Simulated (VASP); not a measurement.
A run of VASP 6.6.1 is set up as follows.

File INCAR:

```
SYSTEM = Ti
ALGO     = Normal         ! electronic algorithm
EDIFF    = 1E-8           ! SCF threshold, eV
ENCUT    = 550            ! plane-wave cutoff, eV
GGA_COMPAT= .FALSE.      
IBRION   = 6              ! ionic algorithm
ISIF     = 3              ! what is computed and relaxed
ISMEAR   = 1              ! smearing method
IVDW     = 12             ! dispersion correction
LASPH    = .TRUE.         ! aspherical terms in the spheres
LCHARG   = .FALSE.        ! write CHGCAR
LMIXTAU  = .TRUE.       
LREAL    = .FALSE.        ! projectors in reciprocal space
LWAVE    = .FALSE.        ! write WAVECAR
METAGGA  = R2SCAN         ! meta-GGA
NELM     = 120            ! most SCF steps
NFREE    = 2            
NSW      = 1              ! ionic steps
POTIM    = 0.015          ! step
PREC     = Accurate       ! precision mode
SIGMA    = 0.05           ! smearing width, eV
VDW_A1   = 0.49484001   
VDW_A2   = 5.73083694   
VDW_S6   = 1.0          
VDW_S8   = 0.78981345
```

KPOINTS

```
k-points
0
G
  9 9 5
  0 0 0
```

The input POSCAR:

```
Ti
1.0
    2.9500000000      0.0000000000      0.0000000000
   -1.4750000000      2.5547749412      0.0000000000
    0.0000000000      0.0000000000      4.6800000000
Ti
2
Direct
    0.6666666667      0.3333333333      0.7500000000
    0.3333333333      0.6666666667      0.2500000000
```

Potentials or basis: VASP PAW PBE potentials, release 64 (Ti_sv).

The run is started by

```sh
$ cat potpaw_PBE.64/Ti_sv/POTCAR > POTCAR
$ mpirun -np 1 vasp_std > vasp.out
```

Q: Estimate the Voigt bulk modulus.

A: 108 GPa.

Q: Estimate the highest phonon frequency at Γ.

A: 154 cm⁻¹.

Q: Estimate the dispersion energy per atom.

A: -0.280 eV.

Phonon frequencies in cm⁻¹ (negative: imaginary):
| q point | frequencies |
| --- | --- |
| (0.000, 0.000, 0.000) | 0 0 0 139 139 154 |

Pressure term: the pressures along x, y and z are −4.1, −4.1 and −5.3 GPa, from the first "in kB" line of OUTCAR. By the convention of its IBRION = 6 tables, VASP leaves the pressure out of the nine constants of the upper-left block (C11, C12, …, C33). The slopes of stress against strain, which give the moduli and decide stability, include it. So each of those nine had the mean of the pressures along its two axes added, and the others, such as C44, are unchanged. For a stress that isn't hydrostatic this is approximate, and the constants may still be off by about 1.2 GPa. That makes C11 157 GPa in place of 161, and the Voigt bulk modulus 108 GPa in place of 112.

Caveat: the cell is under stress, which shifts elastic constants; the PAW data sets were made with another functional, which shifts forces and pressure a little.

Run time: the r2SCAN+D3(BJ) elastic-constant run behind this (2 atoms in its input) took 38 min of wall time on one MPI rank of AMD EPYC 9R45 (Zen 5). The host was shared with other jobs.
